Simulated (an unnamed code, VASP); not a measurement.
## One calculation of CoPtO2, two programs

File INCAR:

```
PREC = Accurate
ENCUT = 520
EDIFF = 1E-6
ISMEAR = 0
SIGMA = 0.15
LREAL = F
LASPH = T
NELM = 60
ALGO = Normal
ISIF = 2
LWAVE = F
LCHARG = F
GGA = PE
NBANDS = 24
```

KPOINTS

```
Automatic mesh
0
Gamma
  18 18 18
```

File POSCAR:

```
CoPtO2
1.0
    1.3845731292      0.7993836689      5.9610846606
   -1.3845731292      0.7993836689      5.9610846606
    0.0000000000     -1.5987673378      5.9610846606
Co Pt O
1 1 2
Direct
    0.5000000000      0.5000000000      0.5000000000
    0.0000000000      0.0000000000      0.0000000000
    0.8876528272      0.8876528272      0.8876528272
    0.1123471728      0.1123471728      0.1123471728
```

Input for the unnamed code:

```yaml
crystal:
  lattice:
    - [1.3845731292, 0.7993836689, 5.9610846606]
    - [-1.3845731292, 0.7993836689, 5.9610846606]
    - [0.0, -1.5987673378, 5.9610846606]
  atoms:
    - { symbol: Co, position: [0.5, 0.5, 0.5] }
    - { symbol: Pt, position: [0.0, 0.0, 0.0] }
    - { symbol: O, position: [0.8876528272, 0.8876528272, 0.8876528272] }
    - { symbol: O, position: [0.1123471728, 0.1123471728, 0.1123471728] }
basis:
  ecutwfc: 420
kpoints:
  mp_grid: { grid: [18, 18, 18] }
hamiltonian:
  xc: pbe
scf:
  occupations: { method: gaussian, width: 0.15 }
output:
  forces: true
  stress: true
  eigenvalues: true
```

Change from the starting cell: strain -0.030 along x and y, +0.000 along z, atoms carried along.

Alike in both runs: task single point; functional PBE; k mesh 18 × 18 × 18; occupations gaussian, width 0.15 eV; no spin polarisation.

|  | VASP | unnamed code |
| --- | --- | --- |
| version | VASP 6.6.1 | unnamed code |
| potentials or method | VASP PAW PBE potentials, release 64 (Co, Pt, O) | scalar-relativistic, plane waves, PAW |
| plane-wave cutoff (eV) | 520 | 420 |
| valence electrons in the cell | 31 | 47 |

|  | VASP | unnamed code | unnamed code less VASP |
| --- | --- | --- | --- |
| gap on the k mesh at the Fermi level (eV) | none | none | - |
| pressure (GPa) | 15.7 | 15.6 | -0.09 |
| traceless stress, the component that is largest in VASP (GPa) | -5.98 | -6.43 | -0.457 |
| rms of the force components (eV/Å) | 0.227 | 0.219 | -0.0079 |

Atom by atom the forces differ by 0.008 eV/Å (rms over components). A gap of «none» marks a metal or a gap that the smearing closes. VASP's potentials hold 31 valence electrons a cell and the unnamed code's 47, so a difference there can come from the potentials and not from the codes.

Neither program's run includes spin-orbit coupling.

Run times:

|  | unnamed code | VASP |
| --- | --- | --- |
| wall time | 44 s | not given |
| run on | 2 threads | 1 core |
| processor | Intel Xeon at 2.5 GHz (Skylake/Cascade Lake) | Intel Xeon 6975P-C (Granite Rapids) |
| launch command | `dft run input.yaml --threads 2 --pin off --max-ram 5120MiB --backend cpu --events-out ev --progress --plain --runs-dir out` | `mpirun -np 1 vasp_std > vasp.out` |

Each run was timed once on a host shared with other jobs, which can slow it. A time includes anything else that the run computed. The unnamed code was a development build. These times show the scale of the cost.
